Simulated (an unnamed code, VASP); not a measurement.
One calculation of Cu5Ni, two programs

INCAR

```
SYSTEM = Cu5Ni
ALGO     = Normal         ! electronic algorithm
EDIFF    = 1E-7           ! SCF threshold, eV
EDIFFG   = -0.01          ! ionic threshold
ENCUT    = 600            ! plane-wave cutoff, eV
GGA      = PE             ! functional
GGA_COMPAT= .FALSE.      
IBRION   = 2              ! ionic algorithm
ISIF     = 3              ! what is computed and relaxed
ISMEAR   = 0              ! smearing method
LASPH    = .TRUE.         ! aspherical terms in the spheres
LCHARG   = .FALSE.        ! write CHGCAR
LREAL    = .FALSE.        ! projectors in reciprocal space
LWAVE    = .FALSE.        ! write WAVECAR
NELM     = 120            ! most SCF steps
NELMIN   = 4            
NSW      = 100            ! ionic steps
PREC     = Accurate       ! precision mode
SIGMA    = 0.1            ! smearing width, eV
```

KPOINTS

```
k-points
0
G
  12 12 10
  0 0 0
```

The input POSCAR:

```
Cu5Ni
1.0
    4.4073325008      0.0000000000      0.0000000000
   -2.2036662504      3.8168619086      0.0000000000
    0.0000000000      0.0000000000      4.1911818314
Cu Ni
5 1
Direct
    0.3299646308      0.3299646308      0.0000000000
    0.0000000000      0.6700353692      0.0000000000
    0.6700353692      0.0000000000      0.0000000000
    0.6666666667      0.3333333333      0.5000000000
    0.3333333333      0.6666666667      0.5000000000
    0.0000000000      0.0000000000      0.5000000000
```

Input for the unnamed code:

```yaml
crystal:
  lattice:
    - [4.4073325008, 0.0, 0.0]
    - [-2.2036662504, 3.8168619086, 0.0]
    - [0.0, 0.0, 4.1911818314]
  atoms:
    - { symbol: Cu, position: [0.3299646308, 0.3299646308, 0.0] }
    - { symbol: Cu, position: [0.0, 0.6700353692, 0.0] }
    - { symbol: Cu, position: [0.6700353692, 0.0, 0.0] }
    - { symbol: Cu, position: [0.6666666667, 0.3333333333, 0.5] }
    - { symbol: Cu, position: [0.3333333333, 0.6666666667, 0.5] }
    - { symbol: Ni, position: [0.0, 0.0, 0.5] }
basis:
  ecutwfc: 420
kpoints:
  mp_grid: { grid: [12, 12, 10] }
hamiltonian:
  xc: pbe
scf:
  occupations: { method: gaussian, width: 0.1 }
output:
  forces: true
  stress: true
  eigenvalues: true
  write_density: true
  write_potential: true
  elf: true
  volumetric_format: npy
relax:
  adjacent_minimum: "off"
  f_tol: 0.01
  max_steps: 80
  cell: { stress_tol: 0.05 }
```

Alike in both runs: task relaxation of cell and atoms; functional PBE; k mesh 12 × 12 × 10; occupations gaussian, width 0.1 eV; no spin polarisation.

```csv
,VASP,unnamed code
version,VASP 6.6.1,unnamed code
potentials or method,"VASP PAW PBE potentials, release 64 (Cu, Ni)","scalar-relativistic, plane waves, PAW"
plane-wave cutoff (eV),600,420
valence electrons in the cell,65,113
```

|  | VASP | unnamed code | unnamed code less VASP |
| --- | --- | --- | --- |
| gap on the k mesh at the Fermi level, each at its own relaxed structure (eV) | none | none | - |
| relaxed volume (Å³/atom) | 11.79 | 11.75 | -0.039 |
| relaxed length of the cell vector where the two differ most in proportion (Å) | 4.192 | 4.187 | -0.0050 |

A gap of «none» marks a metal or a gap that the smearing closes. VASP's potentials hold 65 valence electrons a cell and the unnamed code's 113, so a difference there can come from the potentials and not from the codes.

Run times:

- unnamed code: 7.3 min of wall time on 1 thread of an Intel Xeon at 2.5 GHz (Skylake/Cascade Lake), started by `dft run input.yaml --threads 1 --pin off --max-ram 2560MiB --backend cpu --events-out ev --progress --plain --runs-dir out`.

Each time is that of a single run on a host shared with other jobs, which can slow it. The unnamed code's time covers its whole relaxation, of 4 steps. The unnamed code was a development build. These times show the scale of the cost.
